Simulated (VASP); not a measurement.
**Ti3S2: single point with PBEsol+U**

The system is Ti3S2.

```
Ti S
1.0
     2.71311    1.56642    3.23762
    -2.71311    1.56642    3.23762
     0.00000   -3.13283    3.23762
Ti S
3 2
Direct
  0.00000 0.33565 0.66434
  0.66434 0.00000 0.33565
  0.33565 0.66434 0.00000
  0.16784 0.16784 0.16784
  0.83216 0.83216 0.83216
```

```json
{"Program": "VASP 6.6.1", "Task": "single point", "Functional": "PBEsol", "Potentials or basis": "VASP PAW PBE potentials, release 64 (Ti_sv, S)", "Cutoff": "520 eV", "k mesh": "6 × 6 × 6", "Occupations": "fermi-dirac, width 0.05 eV", "Spin": "no spin polarisation", "Hubbard terms": "Ti d U = 3.0 eV", "Dipole correction": "no", "k mesh for the DOS": "9 × 9 × 9", "Occupations for the DOS": "tetrahedron", "Further INCAR settings": "ALGO = Normal; EDIFF = 1e-06"}
```

```
Valence electrons inside the program's atomic spheres : Ti 10.19; S 3.77
```

Levels at points of the mesh, in eV from the Fermi level:
```tsv
k point	band 20	band 21	band 22	band 23	band 24	band 25	band 26	band 27	band 28
(0.00, 0.00, 0.00)	-4.04	-2.27	-1.40	-0.05	-0.05	0.66	0.66	1.97	2.07
```

Eigenvalues of the final occupation matrices:
| site | spin | trace | eigenvalues |
| --- | --- | --- | --- |
| site 1 d | 1 | 0.94 | 0.12 0.14 0.21 0.22 0.25 |
| site 1 d | 2 | 0.94 | 0.12 0.14 0.21 0.22 0.25 |
| site 2 d | 1 | 0.94 | 0.12 0.14 0.21 0.22 0.25 |
| site 2 d | 2 | 0.94 | 0.12 0.14 0.21 0.22 0.25 |
| site 3 d | 1 | 0.94 | 0.12 0.14 0.21 0.22 0.25 |
| site 3 d | 2 | 0.94 | 0.12 0.14 0.21 0.22 0.25 |

Run time: 3.2 min on 1 thread of Intel(R) Xeon(R) Platinum 8259CL CPU @ 2.50GHz (Skylake/Cascade Lake) (shared host), peak memory 0.3 GiB.

Caveat: U without spin polarisation on a metal has little footing.
